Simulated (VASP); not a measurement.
A run of VASP 6.6.1:

INCAR

```
PREC     = Accurate       # precision mode
ENCUT    = 500            # plane-wave cutoff, eV
EDIFF    = 1E-6           # SCF threshold, eV
ISMEAR   = -1             # smearing method
SIGMA    = 0.15           # smearing width, eV
LREAL    = F              # projectors in reciprocal space
LASPH    = T              # aspherical terms in the spheres
NELM     = 120            # most SCF steps
ALGO     = Normal         # electronic algorithm
ISIF     = 2              # what is computed and relaxed
LWAVE    = F              # write WAVECAR
LCHARG   = F              # write CHGCAR
NBANDS   = 13             # bands
GGA_COMPAT= F
```

Contents of KPOINTS:

```
regular mesh
0
Gamma
  16 16 16
```

File POSCAR:

```
W
1.0
    0.0000000000      1.9870766498      1.9870766498
    1.9870766498      0.0000000000      1.9870766498
    1.9870766498      1.9870766498      0.0000000000
W
1
Direct
    0.0000000000      0.0000000000      0.0000000000
```

Potentials or basis: VASP PAW LDA potentials, release 64 (W_sv).

Launch:

```bash
$ cat potpaw_LDA.64/W_sv/POTCAR > POTCAR
$ mpirun -np 1 vasp_std > vasp.out
```

Hardware: 1 thread of AMD EPYC 7R13, with other jobs on the host.

Estimate the wall time of this run.

Run time: 28 s on 1 thread of AMD EPYC 7R13 (shared host), peak memory 0.14 GiB. Counts: scf iterations 11, k points 145.
